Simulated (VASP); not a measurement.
Write the native input for VASP 6.6.1 that does the following.

```yaml
Task: single point
Functional: PBE
Potentials_or_basis: VASP PAW PBE potentials, release 64 (La, Hf_pv, O)
Cutoff: 520 eV
k_mesh: 4 × 4 × 4
Occupations: gaussian, width 0.1 eV
Spin: no spin polarisation
Dipole_correction: no
Further_INCAR_settings: ALGO = Normal; EDIFF = 1e-07; NBANDS = 32
```

The structure of La2Hf2O lies in POSCAR:

```
La2Hf2O
1.0
    4.4370069600      0.0000000000      0.0000000000
    0.0000000000      4.4370069600      0.0000000000
    0.0000000000      0.0000000000      5.9028168300
La Hf O
2 2 1
Direct
    0.0000000000      0.0000000000      0.0000000000
    0.5000000000      0.5000000000      0.0000000000
    0.0000000000      0.5000000000      0.5000000000
    0.5000000000      0.0000000000      0.5000000000
    0.5000000000      0.5000000000      0.5000000000
```

The cell was generated, and may not be a known phase.

The input as run:

INCAR

```
PREC = Accurate ; ENCUT = 520
EDIFF = 1E-7 ; ISMEAR = 0
SIGMA = 0.1 ; LREAL = False
LASPH = True ; NELM = 80
ALGO = Normal ; ISIF = 2
LWAVE = False ; LCHARG = True
GGA = PE ; LELF = True
LVHAR = True ; NBANDS = 32
```

KPOINTS

```
regular mesh
0
Gamma
  4 4 4
```

Potentials or basis: VASP PAW PBE potentials, release 64 (La, Hf_pv, O).

The run is started by

```sh
$ cat potpaw_PBE.64/La/POTCAR potpaw_PBE.64/Hf_pv/POTCAR potpaw_PBE.64/O/POTCAR > POTCAR
$ mpirun -np 1 vasp_std > vasp.out
```

Results of the run:

```
Pressure               : -2.1 GPa
Band gap on the k mesh : zero (bands 24 and 25 overlap by 1.22 eV)
```

Caveat: the stress differs along the axes, from -8 to 1 GPa; spin-orbit coupling is left out, which moves the levels of the heavy elements.

It took 72 s on 1 thread of Intel(R) Xeon(R) 6975P-C (Granite Rapids) (shared host), peak memory 0.28 GiB.
